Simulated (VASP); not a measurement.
# TlAgS2 (P-4m2) in VASP: notebook, part 2 of 2

VASP 6.6.1.

### Step 3. Single point, PBE

The input, INCAR:

```
SYSTEM = TlAgS2
PREC = Accurate
ENCUT = 500
EDIFF = 1E-6
ISMEAR = 0
SIGMA = 0.001
LREAL = .False.
LASPH = .True.
NELM = 120
ALGO = Normal
ISIF = 2
LWAVE = .False.
LCHARG = .True.
GGA = PE
LELF = .True.
LVHAR = .True.
NBANDS = 26
GGA_COMPAT = .False.
```

The input, KPOINTS:

```
regular mesh
0
Gamma
  4 4 4
  0 0 0
```

The input, POSCAR:

```
TlAgS2
1.0
    4.1384416178      0.0000000000      0.0000000000
    0.0000000000      4.1384416178      0.0000000000
    0.0000000000      0.0000000000      6.0023381934
Ag S Tl
1 2 1
Direct
    0.0000000000      0.0000000000      0.0000000000
    0.0000000000      0.5000000000      0.2445828520
    0.5000000000      0.0000000000      0.7554171480
    0.5000000000      0.5000000000      0.5000000000
```

Potentials or basis: VASP PAW PBE potentials, release 64 (Ag, S, Tl_d).

Run with:

```bash
$ cat potpaw_PBE.64/Ag/POTCAR potpaw_PBE.64/S/POTCAR potpaw_PBE.64/Tl_d/POTCAR > POTCAR
$ mpirun -np 1 vasp_std > vasp.out
```

OUTCAR:

```text
SYSTEM = TlAgS2
   PREC = Accurate
   ENCUT = 500
   EDIFF = 1E-6
   ISMEAR = 0
   LREAL = .False.
   LASPH = .True.
   NELM = 120
   ISIF = 2
   GGA = PE

 ion  position               nearest neighbor table
   1  0.000  0.000  0.000-   2 2.54   3 2.54   2 2.54   3 2.54
   2  0.000  0.500  0.245-   1 2.54   1 2.54   4 2.58   4 2.58
   3  0.500  0.000  0.755-   1 2.54   1 2.54   4 2.58   4 2.58
   4  0.500  0.500  0.500-   2 2.58   3 2.58   3 2.58   2 2.58

  LATTYP: Found a simple tetragonal cell.
 ALAT       =     4.1384416178
 C/A-ratio  =     1.4503860989

  Lattice vectors:

 A1 = (   4.1384416178,   0.0000000000,   0.0000000000)
 A2 = (   0.0000000000,   4.1384416178,   0.0000000000)
 A3 = (   0.0000000000,   0.0000000000,   6.0023381934)

Analysis of symmetry for initial positions (statically):
=====================================================================
 Subroutine PRICEL returns:
 Original cell was already a primitive cell.

 Routine SETGRP: Setting up the symmetry group for a
 simple tetragonal supercell.
[... 160 lines left out ...]
  free energy    TOTEN  =       -13.69801618 eV

  energy without entropy =      -13.69799855  energy(sigma->0) =      -13.69800736

 E-fermi :   3.9082     XC(G=0):  -9.1322

 val. band max:        3.9082451978   @ k =   0.0000   0.0000   0.0000
 cond. band min:       4.1165573499   @ k =   0.5000   0.0000   0.5000
 fundamental gap:      0.2083121521
 Fermi energy:         3.9082451978

 k-point     1 :       0.0000    0.0000    0.0000
  band No.  band energies     occupation
      1      -9.3893      2.00000
      2      -9.0700      2.00000
      3      -7.5437      2.00000
      4      -7.5437      2.00000
      5      -7.4132      2.00000
      6      -7.2759      2.00000
[... 511 lines left out ...]
     25      11.2769      0.00000
     26      11.2957      0.00000

------------------------ aborting loop because EDIFF is reached ----------------------------------------

  FORCE on cell =-STRESS in cart. coord.  units (eV):
  Direction    XX          YY          ZZ          XY          YZ          ZX
  --------------------------------------------------------------------------------------
  -------------------------------------------------------------------------------------
  Total        1.0738131      1.0738131      0.9478884      0.0000000      0.0000000     -0.0000000
  in kB       16.7357492     16.7357492     14.7731690      0.0000000      0.0000000     -0.0000000
  external PRESSURE =      16.0815558 kB  Pullay stress =       0.0000000 kB

 VOLUME and BASIS-vectors are now :
 -----------------------------------------------------------------------------
  energy-cutoff  :      500.00
  volume of cell :      102.80
      direct lattice vectors                 reciprocal lattice vectors
     4.138441618  0.000000000  0.000000000     0.241636851  0.000000000  0.000000000
     0.000000000  4.138441618  0.000000000     0.000000000  0.241636851  0.000000000
     0.000000000  0.000000000  6.002338193     0.000000000  0.000000000  0.166601742

 POSITION                                       TOTAL-FORCE (eV/Angst)
 -----------------------------------------------------------------------------------
      0.00000      0.00000      0.00000        -0.000000      0.000000      0.000000
      0.00000      2.06922      1.46807        -0.000000      0.000000     -0.158635
      2.06922      0.00000      4.53427        -0.000000      0.000000      0.158635
      2.06922      2.06922      3.00117         0.000000      0.000000      0.000000
 -----------------------------------------------------------------------------------
    total drift:                                0.000000      0.000000      0.000000

  FREE ENERGIE OF THE ION-ELECTRON SYSTEM (eV)
  ---------------------------------------------------
  free  energy   TOTEN  =       -13.6980161774 eV

  energy  without entropy=      -13.6979985465  energy(sigma->0) =      -13.69800736
```

Wall time 14 s (1 thread of Intel Xeon 8481C, shared host); peak memory 0.22 GiB.

Results:

```yaml
Free_energy: -13.6980 eV
Pressure: 1.6 GPa
Largest_force: 0.159 eV/Å
Band_gap_on_the_k_mesh: zero (filled and empty bands touch)
```

Forces on the atoms (eV/Å):
```
Ag   0.000  0.000  0.000
S    0.000  0.000 -0.159
S    0.000  0.000  0.159
Tl   0.000  0.000  0.000
```

Levels at points of the mesh, in eV from the Fermi level:
| k point | band 16 | band 17 | band 18 | band 19 | band 20 | band 21 |
| --- | --- | --- | --- | --- | --- | --- |
| (0.00, 0.00, 0.00) | -0.54 | -0.21 | 0.00 | 0.00 | 2.83 | 3.72 |
| (0.50, 0.00, 0.00) | -1.80 | -1.62 | -0.40 | 1.30 | 4.56 | 4.86 |
| (0.50, 0.50, 0.00) | -2.06 | -2.06 | -1.59 | 1.75 | 2.91 | 2.91 |
| (0.00, 0.00, 0.50) | -2.06 | -0.62 | -0.62 | 1.26 | 2.61 | 4.45 |
| (0.50, 0.00, 0.50) | -1.30 | -0.71 | -0.37 | 0.21 | 3.06 | 5.48 |
| (0.50, 0.50, 0.50) | -2.48 | -2.19 | -1.89 | 2.07 | 4.51 | 4.51 |

Caveat: the k points lie up to 0.38 Å⁻¹ apart; spin-orbit coupling is left out, which moves the levels of the heavy elements.

### Step 4. Single point, PBE

The input, INCAR:

```
ALGO     = Normal         # electronic algorithm
EDIFF    = 1E-6           # SCF threshold, eV
ENCUT    = 500            # plane-wave cutoff, eV
GGA      = PE             # functional
GGA_COMPAT= F            
ISIF     = 2              # what is computed and relaxed
ISMEAR   = -1             # smearing method
ISYM     = 0            
LASPH    = T              # aspherical terms in the spheres
LCHARG   = T              # write CHGCAR
LELF     = T              # ELF
LREAL    = F              # projectors in reciprocal space
LVHAR    = T            
LWAVE    = F              # write WAVECAR
NBANDS   = 26             # bands
NELM     = 120            # most SCF steps
PREC     = Accurate       # precision mode
SIGMA    = 0.02           # smearing width, eV
```

The input, KPOINTS:

```
k-points
0
Gamma
  4 4 4
```

POSCAR is that of step 3.

Run with:

```bash
$ cat potpaw_PBE.64/Ag/POTCAR potpaw_PBE.64/S/POTCAR potpaw_PBE.64/Tl_d/POTCAR > POTCAR
$ mpirun -np 1 vasp_std > vasp.out
```

Wall time 71 s (1 thread of Intel Xeon 8481C, shared host); peak memory 0.25 GiB.

It converged, with:

```yaml
Free_energy: -13.6989 eV
Pressure: 1.6 GPa
Largest_force: 0.159 eV/Å
Band_gap_on_the_k_mesh: zero (filled and empty bands touch)
```

Forces in eV/Å, atoms in the order of the input:
```
Ag   0.000  0.000  0.000
S    0.000  0.000 -0.159
S    0.000  0.000  0.159
Tl   0.000  0.000  0.000
```

Stress tensor (GPa, compression positive):
```
1.67 0.00 0.00
0.00 1.67 0.00
0.00 0.00 1.48
```

Levels at points of the mesh, in eV from the Fermi level:
```
           k point  band 14  band 15  band 16  band 17  band 18  band 19  band 20  band 21  band 22  band 23
(0.00, 0.00, 0.00)    -2.61    -2.61    -0.54    -0.21     0.00     0.00     2.83     3.72     5.44     5.44
(0.50, 0.00, 0.00)    -3.02    -2.64    -1.80    -1.62    -0.40     1.30     4.56     4.86     5.54     5.84
(0.00, 0.50, 0.00)    -3.02    -2.64    -1.80    -1.62    -0.40     1.30     4.56     4.86     5.54     5.84
(0.50, 0.50, 0.00)    -3.24    -2.69    -2.06    -2.06    -1.59     1.75     2.91     2.91     4.71     8.16
(0.00, 0.00, 0.50)    -2.20    -2.06    -2.06    -0.63    -0.63     1.26     2.61     4.45     4.66     6.33
(0.50, 0.00, 0.50)    -3.03    -1.70    -1.31    -0.71    -0.37     0.21     3.06     5.48     5.58     6.13
(0.00, 0.50, 0.50)    -3.03    -1.70    -1.31    -0.71    -0.37     0.21     3.06     5.48     5.58     6.13
(0.50, 0.50, 0.50)    -2.68    -2.48    -2.48    -2.19    -1.89     2.07     4.51     4.51     5.92     6.49
```

Caveat: the k points lie up to 0.38 Å⁻¹ apart; spin-orbit coupling is left out, which moves the levels of the heavy elements.

### Step 5. Overview

```csv
level,potentials or basis,smearing,gap on the mesh (eV),pressure (GPa),largest force (eV/Å)
LDA,"VASP PAW LDA potentials, release 64 (Ag, S, Tl_d)",fermi-dirac 0.02 eV,none,-3.4,0.25
PBE,"VASP PAW PBE potentials, release 64 (Ag, S, Tl_d)",gaussian 0.001 eV,none,1.6,0.16
PBE,"VASP PAW PBE potentials, release 64 (Ag, S, Tl_d)",fermi-dirac 0.02 eV,none,1.6,0.16
```

Alike in all rows: task single point; no spin polarisation; cell as given; k mesh 4 × 4 × 4; cutoff (eV) 500.

Caveats: all runs use coarse meshes; spin-orbit coupling is left out, which moves the levels of the heavy elements.

Total energies depend on the potentials used, so only differences within one code and one set of settings carry meaning.

The gap in the log of VASP goes by the Fermi energy; the results here count the filled bands.